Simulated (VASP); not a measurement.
# Ni (Im-3m) in VASP: further runs

Ni is run at these levels: LDA; tasks: single point.

All numbers are computed with VASP 6.6.1; they aren't measurements. Logs are shortened: lines on timing, memory, paths and dates and some standing lists are left out, and cuts for length are marked.

**1. The cell of the first run**

Symmetry: Im-3m, No. 229, cubic system. Conventional cell: a = 2.767 Å, b = 2.767 Å, c = 2.767 Å, α = 90.00°, β = 90.00°, γ = 90.00°. Ni (site symmetry m-3m) has 14 Ni at 2.40 to 2.77 Å within 3.2 Å.

**2. Single point, LDA**

Contents of INCAR:

```
  PREC = Accurate
  ENCUT = 520
  EDIFF = 1E-6
  ISMEAR = -1
  SIGMA = 0.05
  LREAL = False
  LASPH = True
  NELM = 80
  ALGO = Normal
  ISIF = 2
  LWAVE = False
  LCHARG = True
  LELF = True
  LVHAR = True
  NBANDS = 17
```

Contents of KPOINTS:

```
regular mesh
0
Gamma
  11 11 11
```

Contents of POSCAR:

```
Ni
1.0
    0.0000000000      2.7674309400      0.0000000000
    0.0000000000      0.0000000000      2.7674309400
    2.7674309400      0.0000000000      0.0000000000
Ni
2
Direct
    0.0000000000      0.0000000000      0.0000000000
    0.5000000000      0.5000000000      0.5000000000
```

Potentials or basis: VASP PAW LDA potentials, release 64 (Ni).

On the command line:

```sh
cat potpaw_LDA.64/Ni/POTCAR > POTCAR
mpirun -np 1 vasp_std > vasp.out
```

OUTCAR:

```text
PREC = Accurate
   ENCUT = 520
   EDIFF = 1E-6
   ISMEAR = -1
   LREAL = False
   LASPH = True
   NELM = 80
   ISIF = 2

 ion  position               nearest neighbor table
   1  0.000  0.000  0.000-   2 2.40   2 2.40   2 2.40   2 2.40   2 2.40   2 2.40   2 2.40   2 2.40

   2  0.500  0.500  0.500-   1 2.40   1 2.40   1 2.40   1 2.40   1 2.40   1 2.40   1 2.40   1 2.40

  LATTYP: Found a simple cubic cell.
 ALAT       =     2.7674309400

  Lattice vectors:

 A1 = (   0.0000000000,   2.7674309400,   0.0000000000)
 A2 = (   0.0000000000,   0.0000000000,   2.7674309400)
 A3 = (   2.7674309400,   0.0000000000,   0.0000000000)

Analysis of symmetry for initial positions (statically):
=====================================================================
 Subroutine PRICEL returns following result:

  LATTYP: Found a body centered cubic cell.
 ALAT       =     2.7674309400

  Lattice vectors:

 A1 = (  -1.3837154700,   1.3837154700,   1.3837154700)
 A2 = (   1.3837154700,  -1.3837154700,   1.3837154700)
 A3 = (   1.3837154700,   1.3837154700,  -1.3837154700)

   2 primitive cells build up your supercell.

 Routine SETGRP: Setting up the symmetry group for a
 simple cubic supercell.

 Subroutine GETGRP returns: Found 48 space group operations
 (whereof 48 operations were pure point group operations)
 out of a pool of 48 trial point group operations.

The static configuration has the point symmetry O_h .

Analysis of symmetry for dynamics (positions and initial velocities):
=====================================================================
 Subroutine PRICEL returns following result:

  LATTYP: Found a body centered cubic cell.
 ALAT       =     2.7674309400

  Lattice vectors:

 A1 = (  -1.3837154700,   1.3837154700,   1.3837154700)
 A2 = (   1.3837154700,  -1.3837154700,   1.3837154700)
 A3 = (   1.3837154700,   1.3837154700,  -1.3837154700)

   2 primitive cells build up your supercell.

 Routine SETGRP: Setting up the symmetry group for a
 simple cubic supercell.

 Subroutine GETGRP returns: Found 48 space group operations
 (whereof 48 operations were pure point group operations)
 out of a pool of 48 trial point group operations.

The dynamic configuration has the point symmetry O_h .

 Subroutine INISYM returns: Found 48 space group operations
 (whereof 48 operations are pure point group operations),
 and found     2 'primitive' translations

----------------------------------------------------------------------------------------

                                     Primitive cell

  volume of cell :      10.5974

  direct lattice vectors                    reciprocal lattice vectors
    -1.383715470  1.383715470  1.383715470     0.000000000  0.361345964  0.361345964
     1.383715470 -1.383715470  1.383715470     0.361345964 -0.000000000  0.361345964
     1.383715470  1.383715470 -1.383715470     0.361345964  0.361345964  0.000000000

  length of vectors
     2.396665497  2.396665497  2.396665497     0.511020363  0.511020363  0.511020363

  position of ions in fractional coordinates (direct lattice)
     0.000000000  0.000000000  0.000000000

  ion indices of the primitive-cell ions
   primitive index   ion index
                 1           1

----------------------------------------------------------------------------------------

 KPOINTS: regular mesh

Automatic generation of k-mesh.
 Grid dimensions read from file:
 generate k-points for:   11   11   11

 Generating k-lattice:

  Cartesian coordinates                     Fractional coordinates (reciprocal lattice)
     0.000000000  0.032849633  0.000000000     0.090909091  0.000000000  0.000000000
     0.000000000  0.000000000  0.032849633     0.000000000  0.090909091  0.000000000
     0.032849633  0.000000000  0.000000000     0.000000000  0.000000000  0.090909091

  Length of vectors
     0.032849633  0.032849633  0.032849633

  Shift w.r.t. Gamma in fractional coordinates (k-lattice)
     0.000000000  0.000000000  0.000000000

 Subroutine IBZKPT returns following result:
 ===========================================

 Found     56 irreducible k-points:

 Following reciprocal coordinates:
            Coordinates               Weight
  0.000000  0.000000  0.000000      1.000000
  0.090909  0.000000  0.000000      6.000000
  0.181818  0.000000  0.000000      6.000000
  0.272727  0.000000  0.000000      6.000000
  0.363636  0.000000  0.000000      6.000000
  0.454545  0.000000  0.000000      6.000000
[... 16 lines left out ...]
  0.181818  0.090909  0.090909     24.000000
  0.272727  0.090909  0.090909     24.000000
 [... further k-points ...]
   k-points           NKPTS =     56   k-points in BZ     NKDIM =     56   number of bands    NBANDS=     17
   number of dos      NEDOS =    301   number of ions     NIONS =      2
   total plane-waves  NPLWV =  13824
   dimension x,y,z NGX =    24 NGY =   24 NGZ =   24
   dimension x,y,z NGXF=    48 NGYF=   48 NGZF=   48
   ions per type =               2
   NGX,Y,Z   is equivalent  to a cutoff of  14.42, 14.42, 14.42 a.u.
   NGXF,Y,Z  is equivalent  to a cutoff of  28.83, 28.83, 28.83 a.u.
 SYSTEM =  unknown system
   PREC   = accura    normal or accurate (medium, high low for compatibility)
   ISTART =      0    job   : 0-new  1-cont  2-samecut
   ICHARG =      2    charge: 1-file 2-atom 10-const
   ISPIN  =      1    spin polarized calculation?
   LNONCOLLINEAR =      F non collinear calculations
   LSORBIT =      F    spin-orbit coupling
   LASPH  =      T    aspherical Exc in radial PAW
   ENCUT  =  520.0 eV  38.22 Ry    6.18 a.u.   5.15  5.15  5.15*2*pi/ulx,y,z
   NELM   =     80;   NELMIN=  2; NELMDL= -5     # of ELM steps
   EDIFF  = 0.1E-05   stopping-criterion for ELM
   LREAL  =      F    real-space projection
   EDIFFG = 0.1E-04   stopping-criterion for IOM
   NSW    =      0    number of steps for IOM
   IBRION =     -1    ionic relax: 0-MD 1-quasi-New 2-CG
   NFREE  =      0    steps in history (QN), initial steepest desc. (CG)
   ISIF   =      2    stress and relaxation
   ISYM   =      2    0-nonsym 1-usesym 2-fastsym
   POTIM  = 0.5000    time-step for ionic-motion
   TEBEG  =    0.0;   TEEND  =   0.0 temperature during run
   PSTRESS=    0.0 pullay stress
   NELECT =      20.0000    total number of electrons
   NUPDOWN=      -1.0000    fix difference up-down
   EMIN   =  10.00;   EMAX   =-10.00  energy-range for DOS
   EFERMI =   0.00;   METHOD = LEGACY
   ISMEAR =    -1;   SIGMA  =   0.05  broadening in eV -4-tet -1-fermi 0-gaus
   EFERMI_NEDOS =   21; number of points for ismear=-14 and -15
   IALGO  =     38    algorithm
   IMIX   =      4    mixing-type and parameters
     AMIX     =   0.40;   BMIX     =  1.00
     AMIX_MAG =   1.60;   BMIX_MAG =  1.00
  volume/ion in A,a.u.               =      10.60        71.51
  Fermi-wavevector in a.u.,A,eV,Ry     =   1.605738  3.034405 35.081190  2.578395
  Thomas-Fermi vector in A             =   2.702037
   LORBIT       =      0    0 simple, 1 ext, 2 COOP (PROOUT), +10 PAW based schemes
   GGA     = CA    functional components
   LHFCALC =     F    Hartree Fock is set to
   AEXX    =    0.0000 exact exchange contribution
   IVDW    =     0    specifies the selected vdW correction
   LEPSILON=     F    determine dielectric tensor
   LRPA    =     F    only Hartree local field effects (RPA)
 non-spin polarized calculation
  energy-cutoff  :      520.00
  volume of cell :       21.19
 maximum number of plane-waves:       587
 NGX is ok and might be reduce to    24
   NGX = 11   NGY = 11   NGZ = 11

 number of electron      19.9999999 magnetization

 Free energy of the ion-electron system (eV)
  ---------------------------------------------------
  ext. energy  EPLUGINS =         0.00000000
  ---------------------------------------------------
  free energy    TOTEN  =       -12.92976248 eV

  energy without entropy =      -12.89674213  energy(sigma->0) =      -12.91325231

 E-fermi :   9.2361     XC(G=0): -13.7659

 val. band max:        9.2356010008   @ k =   0.1818   0.0000   0.0000
 cond. band min:       9.2370640935   @ k =   0.2727   0.0909   0.0909
 fundamental gap:      0.0014630927
 Fermi energy:         9.2361220560

 k-point     1 :       0.0000    0.0000    0.0000
  band No.  band energies     occupation
      1       0.2641      2.00000
      2       5.1574      2.00000
      3       5.1574      2.00000
      4       7.2505      2.00000
      5       7.2505      2.00000
      6       7.2505      2.00000
[... 9 lines left out ...]
     16      25.4280      0.00000
     17      29.4057      0.00000

 k-point     2 :       0.0909    0.0000    0.0000
  band No.  band energies     occupation
      1       0.4387      2.00000
      2       5.2150      2.00000
      3       5.2281      2.00000
      4       7.2488      2.00000
      5       7.2488      2.00000
      6       7.2930      2.00000
[... 9 lines left out ...]
     16      26.2877      0.00000
     17      30.0747      0.00000

 k-point     3 :       0.1818    0.0000    0.0000
  band No.  band energies     occupation
      1       0.9531      2.00000
      2       5.3582      2.00000
      3       5.4352      2.00000
      4       7.2517      2.00000
      5       7.2517      2.00000
      6       7.4176      2.00000
[... 9 lines left out ...]
     16      27.2146      0.00000
     17      32.4128      0.00000

 k-point     4 :       0.2727    0.0000    0.0000
  band No.  band energies     occupation
      1       1.7750      2.00000
      2       5.4915      2.00000
      3       5.7634      2.00000
      4       7.2801      2.00000
      5       7.2801      2.00000
      6       7.6149      2.00000
[... 9 lines left out ...]
     16      27.7262      0.00000
     17      31.0011      0.00000
[... 343 lines left out ...]
      1       0.7826      2.00000
      2       5.3472      2.00000
      3       5.3472      2.00000
      4       7.1572      2.00000
      5       7.1572      2.00000
      6       7.5365      2.00000
[... 9 lines left out ...]
     16      27.0658      0.00000
     17      31.0557      0.00000

 k-point    23 :       0.1818    0.0909    0.0909
  band No.  band energies     occupation
      1       1.2853      2.00000
      2       5.4984      2.00000
      3       5.5328      2.00000
      4       7.0654      2.00000
      5       7.1300      2.00000
      6       7.7530      2.00000
[... 9 lines left out ...]
     16      28.5488      0.00000
     17      31.0535      0.00000

 k-point    24 :       0.2727    0.0909    0.0909
  band No.  band energies     occupation
      1       2.0835      2.00000
      2       5.6337      2.00000
      3       5.8221      2.00000
      4       7.0335      2.00000
      5       7.0949      2.00000
      6       7.9320      2.00000
[... 9 lines left out ...]
     16      28.8745      0.00000
     17      29.3764      0.00000

 [... further k-points ...]

------------------------ aborting loop because EDIFF is reached ----------------------------------------

  FORCE on cell =-STRESS in cart. coord.  units (eV):
  Direction    XX          YY          ZZ          XY          YZ          ZX
  --------------------------------------------------------------------------------------
  -------------------------------------------------------------------------------------
  Total       -1.5843287     -1.5843287     -1.5843287      0.0000000     -0.0000000     -0.0000000
  in kB     -119.7637768   -119.7637768   -119.7637768      0.0000000     -0.0000000     -0.0000000
  external PRESSURE =    -119.7637768 kB  Pullay stress =       0.0000000 kB

 VOLUME and BASIS-vectors are now :
 -----------------------------------------------------------------------------
  energy-cutoff  :      520.00
  volume of cell :       21.19
      direct lattice vectors                 reciprocal lattice vectors
     0.000000000  2.767430940  0.000000000     0.000000000  0.361345964  0.000000000
     0.000000000  0.000000000  2.767430940     0.000000000  0.000000000  0.361345964
     2.767430940  0.000000000  0.000000000     0.361345964  0.000000000  0.000000000

 POSITION                                       TOTAL-FORCE (eV/Angst)
 -----------------------------------------------------------------------------------
      0.00000      0.00000      0.00000        -0.000000     -0.000000      0.000000
      1.38372      1.38372      1.38372         0.000000      0.000000     -0.000000
 -----------------------------------------------------------------------------------
    total drift:                               -0.000000      0.000000      0.000000

  FREE ENERGIE OF THE ION-ELECTRON SYSTEM (eV)
  ---------------------------------------------------
  free  energy   TOTEN  =       -12.9297624769 eV

  energy  without entropy=      -12.8967421347  energy(sigma->0) =      -12.91325231
```

It took 8.3 s on 1 thread of Intel Xeon Platinum 8488C (Sapphire Rapids), shared host; peak memory 0.13 GiB.

What came out:

```
Free energy            : -12.9298 eV
Pressure               : -12.0 GPa
Band gap on the k mesh : zero (band 10 reaches 9.59 eV, above the bottom of band 11 at 9.03 eV)
```

Caveat: the run has no spin polarisation. Spin polarisation is off, so any magnetic state and its effect on volume and gap are missing.

**3. Single point, LDA**

Contents of INCAR:

```
PREC = Accurate
ENCUT = 520
EDIFF = 1E-7
ISMEAR = -1
SIGMA = 0.01
LREAL = F
LASPH = T
NELM = 100
ALGO = Normal
ISIF = 2
LWAVE = F
LCHARG = F
NBANDS = 17
```

Contents of KPOINTS:

```
Automatic mesh
0
Gamma
  11 11 11
```

POSCAR is that of step 2.

Potentials or basis: VASP PAW LDA potentials, release 64 (Ni).

On the command line:

```sh
cat potpaw_LDA.64/Ni/POTCAR > POTCAR
mpirun -np 1 vasp_std > vasp.out
```

It took 9.1 s on 1 thread of Intel Xeon Platinum 8488C (Sapphire Rapids), shared host; peak memory 0.13 GiB.

Results (log left out):

```yaml
Free_energy: -12.9139 eV
Pressure: -12.1 GPa
Band_gap_on_the_k_mesh: zero (band 10 reaches 9.60 eV, above the bottom of band 11 at 9.04 eV)
```

Levels at points of the mesh, in eV from the Fermi level:
```tsv
k point	band 6	band 7	band 8	band 9	band 10	band 11	band 12	band 13	band 14	band 15
(0.00, 0.00, 0.00)	-1.98	-0.55	-0.55	0.18	0.18	0.18	9.99	9.99	9.99	16.19
```

Caveat: the run has no spin polarisation.

[end of part 1 of 2]
